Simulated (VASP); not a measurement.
# CaO in VASP: further runs

The runs below take CaO through single point, with PBE, r2SCAN.

All numbers are computed with VASP 6.6.1; they aren't measurements. Logs are shortened: lines on timing, memory, paths and dates and some standing lists are left out, and cuts for length are marked.

**1. The cell of the first run**

It takes space group P4/mmm (No. 123, tetragonal). The conventional cell has a = 2.903 Å, b = 2.903 Å, c = 2.930 Å, α = 90.00°, β = 90.00°, γ = 90.00°. Within 3.3 Å of Ca (site symmetry 4/mmm) lie 8 O at 2.52 Å and 6 Ca at 2.90 to 2.93 Å. Within 3.3 Å of O (site symmetry 4/mmm) lie 8 Ca at 2.52 Å and 6 O at 2.90 to 2.93 Å.

**2. Single point, PBE (uniaxial x strain +0.9%)**

INCAR

```
SYSTEM = CaO
PREC = Accurate
ENCUT = 520
EDIFF = 1E-6
ISMEAR = -1
SIGMA = 0.02
LREAL = .False.
LASPH = .True.
NELM = 100
ALGO = Normal
ISIF = 2
LWAVE = .False.
LCHARG = .False.
GGA = PE
NBANDS = 15
```

KPOINTS

```
regular mesh
0
Gamma
  8 8 8
  0 0 0
```

POSCAR

```
CaO
1.0
    2.9302088081      0.0000000000      0.0000000000
    0.0000000000      2.9032089648      0.0000000000
    0.0000000000      0.0000000000      2.9032089648
Ca O
1 1
Direct
    0.0000000000      0.0000000000      0.0000000000
    0.5000000000      0.5000000000      0.5000000000
```

Potentials or basis: VASP PAW PBE potentials, release 64 (Ca_sv, O).

Command:

```
$ cat potpaw_PBE.64/Ca_sv/POTCAR potpaw_PBE.64/O/POTCAR > POTCAR
$ mpirun -np 1 vasp_std > vasp.out
```

OUTCAR:

```text
SYSTEM = CaO
   PREC = Accurate
   ENCUT = 520
   EDIFF = 1E-6
   ISMEAR = -1
   LREAL = .False.
   LASPH = .True.
   NELM = 100
   ISIF = 2
   GGA = PE

 ion  position               nearest neighbor table
   1  0.000  0.000  0.000-   2 2.52   2 2.52   2 2.52   2 2.52   2 2.52   2 2.52   2 2.52   2 2.52

   2  0.500  0.500  0.500-   1 2.52   1 2.52   1 2.52   1 2.52   1 2.52   1 2.52   1 2.52   1 2.52

  LATTYP: Found a simple tetragonal cell.
 ALAT       =     2.9032089648
 C/A-ratio  =     1.0093000000

  Lattice vectors:

 A1 = (   0.0000000000,   2.9032089648,   0.0000000000)
 A2 = (   0.0000000000,   0.0000000000,   2.9032089648)
 A3 = (   2.9302088081,   0.0000000000,   0.0000000000)

Analysis of symmetry for initial positions (statically):
=====================================================================
 Subroutine PRICEL returns:
 Original cell was already a primitive cell.

 Routine SETGRP: Setting up the symmetry group for a
 simple tetragonal supercell.

 Subroutine GETGRP returns: Found 16 space group operations
 (whereof 16 operations were pure point group operations)
 out of a pool of 16 trial point group operations.

The static configuration has the point symmetry D_4h.

Analysis of symmetry for dynamics (positions and initial velocities):
=====================================================================
 Subroutine PRICEL returns:
 Original cell was already a primitive cell.

 Routine SETGRP: Setting up the symmetry group for a
 simple tetragonal supercell.

 Subroutine GETGRP returns: Found 16 space group operations
 (whereof 16 operations were pure point group operations)
 out of a pool of 16 trial point group operations.

The dynamic configuration has the point symmetry D_4h.

 Subroutine INISYM returns: Found 16 space group operations
 (whereof 16 operations are pure point group operations),
 and found     1 'primitive' translations

----------------------------------------------------------------------------------------

                                     Primitive cell

  volume of cell :      24.6976

  direct lattice vectors                    reciprocal lattice vectors
     2.930208808  0.000000000  0.000000000     0.341272607  0.000000000  0.000000000
     0.000000000  2.903208965  0.000000000     0.000000000  0.344446443  0.000000000
     0.000000000  0.000000000  2.903208965     0.000000000  0.000000000  0.344446443

  length of vectors
     2.930208808  2.903208965  2.903208965     0.341272607  0.344446443  0.344446443

  position of ions in fractional coordinates (direct lattice)
     0.000000000  0.000000000  0.000000000
     0.500000000  0.500000000  0.500000000

  ion indices of the primitive-cell ions
   primitive index   ion index
                 1           1
                 2           2

----------------------------------------------------------------------------------------

 KPOINTS: regular mesh

Automatic generation of k-mesh.
 Grid dimensions read from file:
 generate k-points for:    8    8    8

 Generating k-lattice:

  Cartesian coordinates                     Fractional coordinates (reciprocal lattice)
     0.042659076  0.000000000  0.000000000     0.125000000  0.000000000  0.000000000
     0.000000000  0.043055805  0.000000000     0.000000000  0.125000000  0.000000000
     0.000000000  0.000000000  0.043055805     0.000000000  0.000000000  0.125000000

  Length of vectors
     0.042659076  0.043055805  0.043055805

  Shift w.r.t. Gamma in fractional coordinates (k-lattice)
     0.000000000  0.000000000  0.000000000

 Subroutine IBZKPT returns following result:
 ===========================================

 Found     75 irreducible k-points:

 Following reciprocal coordinates:
            Coordinates               Weight
  0.000000  0.000000  0.000000      1.000000
  0.125000  0.000000  0.000000      2.000000
  0.250000  0.000000  0.000000      2.000000
  0.375000  0.000000  0.000000      2.000000
  0.500000  0.000000  0.000000      1.000000
  0.000000  0.125000  0.000000      4.000000
[... 16 lines left out ...]
  0.250000  0.500000  0.000000      4.000000
  0.375000  0.500000  0.000000      4.000000
 [... further k-points ...]
   k-points           NKPTS =     75   k-points in BZ     NKDIM =     75   number of bands    NBANDS=     15
   number of dos      NEDOS =    301   number of ions     NIONS =      2
   total plane-waves  NPLWV =  13824
   dimension x,y,z NGX =    24 NGY =   24 NGZ =   24
   dimension x,y,z NGXF=    48 NGYF=   48 NGZF=   48
   ions per type =               1   1
   NGX,Y,Z   is equivalent  to a cutoff of  13.62, 13.74, 13.74 a.u.
   NGXF,Y,Z  is equivalent  to a cutoff of  27.23, 27.49, 27.49 a.u.
 SYSTEM =  CaO
   PREC   = accura    normal or accurate (medium, high low for compatibility)
   ISTART =      0    job   : 0-new  1-cont  2-samecut
   ICHARG =      2    charge: 1-file 2-atom 10-const
   ISPIN  =      1    spin polarized calculation?
   LNONCOLLINEAR =      F non collinear calculations
   LSORBIT =      F    spin-orbit coupling
   LASPH  =      T    aspherical Exc in radial PAW
   ENCUT  =  520.0 eV  38.22 Ry    6.18 a.u.   5.45  5.40  5.40*2*pi/ulx,y,z
   NELM   =    100;   NELMIN=  2; NELMDL= -5     # of ELM steps
   EDIFF  = 0.1E-05   stopping-criterion for ELM
   LREAL  =      F    real-space projection
   EDIFFG = 0.1E-04   stopping-criterion for IOM
   NSW    =      0    number of steps for IOM
   IBRION =     -1    ionic relax: 0-MD 1-quasi-New 2-CG
   NFREE  =      0    steps in history (QN), initial steepest desc. (CG)
   ISIF   =      2    stress and relaxation
   ISYM   =      2    0-nonsym 1-usesym 2-fastsym
   POTIM  = 0.5000    time-step for ionic-motion
   TEBEG  =    0.0;   TEEND  =   0.0 temperature during run
   PSTRESS=    0.0 pullay stress
   NELECT =      16.0000    total number of electrons
   NUPDOWN=      -1.0000    fix difference up-down
   EMIN   =  10.00;   EMAX   =-10.00  energy-range for DOS
   EFERMI =   0.00;   METHOD = LEGACY
   ISMEAR =    -1;   SIGMA  =   0.02  broadening in eV -4-tet -1-fermi 0-gaus
   EFERMI_NEDOS =   21; number of points for ismear=-14 and -15
   IALGO  =     38    algorithm
   IMIX   =      4    mixing-type and parameters
     AMIX     =   0.40;   BMIX     =  1.00
     AMIX_MAG =   1.60;   BMIX_MAG =  1.00
  volume/ion in A,a.u.               =      12.35        83.33
  Fermi-wavevector in a.u.,A,eV,Ry     =   1.416543  2.676878 27.301371  2.006594
  Thomas-Fermi vector in A             =   2.537867
   LORBIT       =      0    0 simple, 1 ext, 2 COOP (PROOUT), +10 PAW based schemes
   GGA     = PE    functional components
   LHFCALC =     F    Hartree Fock is set to
   AEXX    =    0.0000 exact exchange contribution
   IVDW    =     0    specifies the selected vdW correction
   LEPSILON=     F    determine dielectric tensor
   LRPA    =     F    only Hartree local field effects (RPA)
 non-spin polarized calculation
  energy-cutoff  :      520.00
  volume of cell :       24.70
 maximum number of plane-waves:       691
 NGX is ok and might be reduce to    24

 number of electron      15.9999995 magnetization

 Free energy of the ion-electron system (eV)
  ---------------------------------------------------
  ext. energy  EPLUGINS =         0.00000000
  ---------------------------------------------------
  free energy    TOTEN  =       -11.81721172 eV

  energy without entropy =      -11.81721172  energy(sigma->0) =      -11.81721172

 E-fermi :   4.5381     XC(G=0): -11.2147

 val. band max:        4.1456520626   @ k =   0.5000   0.5000   0.0000
 cond. band min:       6.8799387005   @ k =   0.0000   0.0000   0.0000
 fundamental gap:      2.7342866379
 Fermi energy:         4.5381037824

 k-point     1 :       0.0000    0.0000    0.0000
  band No.  band energies     occupation
      1     -35.1977      2.00000
      2     -15.6658      2.00000
      3     -15.6453      2.00000
      4     -15.6453      2.00000
      5     -12.3031      2.00000
      6       3.7596      2.00000
      7       3.8438      2.00000
      8       3.8438      2.00000
      9       6.8799      0.00000
     10       6.8818      0.00000
     11       9.2421      0.00000
     12      12.4897      0.00000
     13      12.4897      0.00000
     14      12.5390      0.00000
     15      23.2462      0.00000

 k-point     2 :       0.1250    0.0000    0.0000
  band No.  band energies     occupation
      1     -35.1752      2.00000
      2     -15.9188      2.00000
      3     -15.6284      2.00000
      4     -15.6284      2.00000
      5     -12.0982      2.00000
      6       3.0210      2.00000
      7       3.7748      2.00000
      8       3.7748      2.00000
      9       7.0002      0.00000
     10       7.5551      0.00000
     11       9.8807      0.00000
     12      12.4356      0.00000
     13      12.4356      0.00000
     14      12.5778      0.00000
     15      22.3816      0.00000

 k-point     3 :       0.2500    0.0000    0.0000
  band No.  band energies     occupation
      1     -35.1205      2.00000
      2     -16.4488      2.00000
      3     -15.5874      2.00000
      4     -15.5874      2.00000
      5     -11.6682      2.00000
      6       1.7287      2.00000
      7       3.6044      2.00000
      8       3.6044      2.00000
      9       7.3128      0.00000
     10       9.0335      0.00000
     11      11.2687      0.00000
     12      12.3372      0.00000
     13      12.3372      0.00000
     14      12.6733      0.00000
     15      20.6572      0.00000
[... 343 lines left out ...]
 k-point    23 :       0.2500    0.5000    0.0000
  band No.  band energies     occupation
      1     -34.9582      2.00000
      2     -16.8813      2.00000
      3     -16.0598      2.00000
      4     -15.4742      2.00000
      5     -11.3544      2.00000
      6       1.1308      2.00000
      7       2.5641      2.00000
      8       3.7271      2.00000
      9       8.3474      0.00000
     10      10.0661      0.00000
     11      11.4480      0.00000
     12      11.6450      0.00000
     13      11.8528      0.00000
     14      16.5309      0.00000
     15      17.6615      0.00000

 k-point    24 :       0.3750    0.5000    0.0000
  band No.  band energies     occupation
      1     -34.9083      2.00000
      2     -16.6930      2.00000
      3     -16.4066      2.00000
      4     -15.4416      2.00000
      5     -11.5415      2.00000
      6       1.7279      2.00000
      7       2.1668      2.00000
      8       4.0145      2.00000
      9       8.1509      0.00000
     10       9.1907      0.00000
     11      10.9002      0.00000
     12      10.9900      0.00000
     13      13.0937      0.00000
     14      17.7468      0.00000
     15      17.8284      0.00000

 [... further k-points ...]

------------------------ aborting loop because EDIFF is reached ----------------------------------------

  FORCE on cell =-STRESS in cart. coord.  units (eV):
  Direction    XX          YY          ZZ          XY          YZ          ZX
  --------------------------------------------------------------------------------------
  -------------------------------------------------------------------------------------
  Total        0.1207227      0.6733759      0.6733759     -0.0000000      0.0000000      0.0000000
  in kB        7.8314866     43.6830528     43.6830528     -0.0000000      0.0000000      0.0000000
  external PRESSURE =      31.7325308 kB  Pullay stress =       0.0000000 kB

 VOLUME and BASIS-vectors are now :
 -----------------------------------------------------------------------------
  energy-cutoff  :      520.00
  volume of cell :       24.70
      direct lattice vectors                 reciprocal lattice vectors
     2.930208808  0.000000000  0.000000000     0.341272607  0.000000000  0.000000000
     0.000000000  2.903208965  0.000000000     0.000000000  0.344446443  0.000000000
     0.000000000  0.000000000  2.903208965     0.000000000  0.000000000  0.344446443

 POSITION                                       TOTAL-FORCE (eV/Angst)
 -----------------------------------------------------------------------------------
      0.00000      0.00000      0.00000         0.000000      0.000000      0.000000
      1.46510      1.45160      1.45160         0.000000      0.000000      0.000000
 -----------------------------------------------------------------------------------
    total drift:                                0.000000      0.000000     -0.000000

  FREE ENERGIE OF THE ION-ELECTRON SYSTEM (eV)
  ---------------------------------------------------
  free  energy   TOTEN  =       -11.8172117193 eV

  energy  without entropy=      -11.8172117193  energy(sigma->0) =      -11.81721172
```

Wall time 20 s (1 thread of Intel Xeon Platinum 8259CL at 2.50GHz (Skylake/Cascade Lake), shared host); peak memory 0.16 GiB.

What came out:

```
Free energy            : -11.8172 eV
Pressure               : 3.2 GPa
Band gap on the k mesh : 2.73 eV (least direct gap 3.04 eV)
```

Levels at points of the mesh, in eV from the valence-band top:
```csv
k point,band 6,band 7,band 8,band 9,band 10,band 11
"(0.00, 0.00, 0.00)",-0.39,-0.30,-0.30,2.73,2.74,5.10
"(0.50, 0.00, 0.00)",-3.82,-0.79,-0.79,3.68,7.03,8.12
"(0.00, 0.50, 0.00)",-3.80,-0.89,-0.77,3.74,7.14,8.04
"(0.50, 0.50, 0.00)",-2.15,-2.13,0.00,3.82,4.73,6.52
"(0.00, 0.50, 0.50)",-2.13,-2.13,-0.07,3.90,4.59,6.46
"(0.50, 0.50, 0.50)",-3.43,-3.42,-3.42,7.81,7.89,7.89
```

Caveat: the cell differs from its parent crystal (uniaxial x strain +0.9%); the cell stands under pressure; the structure was generated, so it needn't be the stable form of CaO.

**3. Single point, PBE (shear xy strain +0.3%)**

INCAR

```
PREC = Accurate
ENCUT = 520
EDIFF = 1E-6
ISMEAR = -1
SIGMA = 0.02
LREAL = F
LASPH = T
NELM = 80
ALGO = Normal
ISIF = 2
LWAVE = F
LCHARG = F
GGA = PE
NBANDS = 15
```

KPOINTS

```
Automatic mesh
0
Gamma
  8 8 8
```

POSCAR

```
CaO
1.0
    2.9032089648      0.0043548134      0.0000000000
    0.0043548134      2.9032089648      0.0000000000
    0.0000000000      0.0000000000      2.9032089648
Ca O
1 1
Direct
    0.0000000000      0.0000000000      0.0000000000
    0.5000000000      0.5000000000      0.5000000000
```

Potentials or basis: VASP PAW PBE potentials, release 64 (Ca_sv, O).

Command:

```
$ cat potpaw_PBE.64/Ca_sv/POTCAR potpaw_PBE.64/O/POTCAR > POTCAR
$ mpirun -np 1 vasp_std > vasp.out
```

It took 28 s on 1 thread of Intel Xeon Platinum 8259CL at 2.50GHz (Skylake/Cascade Lake), shared host; peak memory 0.16 GiB.

It converged, with:

| Quantity | Value |
| --- | --- |
| Free energy | -11.8133 eV |
| Pressure | 4.3 GPa |
| Band gap on the k mesh | 2.76 eV (least direct gap 3.06 eV) |

Levels at points of the mesh, in eV from the valence-band top:
```
           k point  band 4  band 5  band 6  band 7  band 8  band 9  band 10  band 11  band 12  band 13
(0.00, 0.00, 0.00)  -19.74  -16.45   -0.31   -0.30   -0.30    2.76     2.76     5.23     8.44     8.44
(0.50, 0.00, 0.00)  -19.61  -15.24   -3.81   -0.80   -0.80    3.75     7.18     8.15     8.15     8.73
(0.50, 0.50, 0.00)  -19.51  -15.76   -2.13   -2.11    0.00    3.89     4.74     6.58     6.59     9.85
(0.00, 0.00, 0.50)  -19.61  -15.24   -3.81   -0.82   -0.79    3.75     7.18     8.13     8.17     8.73
(0.50, 0.00, 0.50)  -19.51  -15.76   -2.12   -2.12    0.00    3.89     4.74     6.58     6.58     9.85
(0.50, 0.50, 0.50)  -20.47  -15.22   -3.44   -3.44   -3.43    7.94     7.95     7.97     9.98     9.98
```

Caveat: the cell differs from its parent crystal (shear xy strain +0.3%); the cell stands under pressure; the structure was generated, so it needn't be the stable form of CaO. A k mesh can miss the band edges.

(Continued in part 2 of 2.)
